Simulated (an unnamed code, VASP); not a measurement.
One calculation of SrCl, two programs

```
Sr Cl
1.0
     3.88329    0.00000    0.00000
     0.00000    3.88329    0.00000
     0.00000    0.00000    3.88329
Sr Cl
1 1
Cartesian
  0.0000 0.0000 0.0000
  1.9416 1.9416 1.9416
```

Change from the starting cell: species swapped into the HoPd type (Pm-3m, No. 221).

Alike in both runs: functional PBE; k mesh 14 × 14 × 14; occupations gaussian, width 0.1 eV; no spin polarisation.

The unnamed code relaxed the structure, and its values are those at the end. VASP's run is a single point on that final structure, the one shown.

```csv
,VASP,unnamed code
version,VASP 6.6.1,unnamed code
potentials or method,"VASP PAW PBE potentials, release 64 (Sr_sv, Cl)","scalar-relativistic, plane waves, PAW"
plane-wave cutoff (eV),520,420
valence electrons in the cell,17,17
```

|  | VASP | unnamed code | unnamed code less VASP |
| --- | --- | --- | --- |
| gap on the k mesh at the Fermi level (eV) | none | none | - |
| pressure (GPa) | 0.0 | 0.0 | -0.04 |

A gap of «none» marks a metal or a gap that the smearing closes.

Run times:

- unnamed code: 13 s of wall time on 1 thread of an Intel Xeon 6975P-C (Granite Rapids), started by `dft run input.yaml --threads 1 --pin off --max-ram 2560MiB --backend cpu --events-out ev --progress --plain --runs-dir out`.

Each run was timed once on a host shared with other jobs, which can slow it. The unnamed code's time covers its whole relaxation, of 4 steps. The unnamed code was a development build. These times show the scale of the cost.
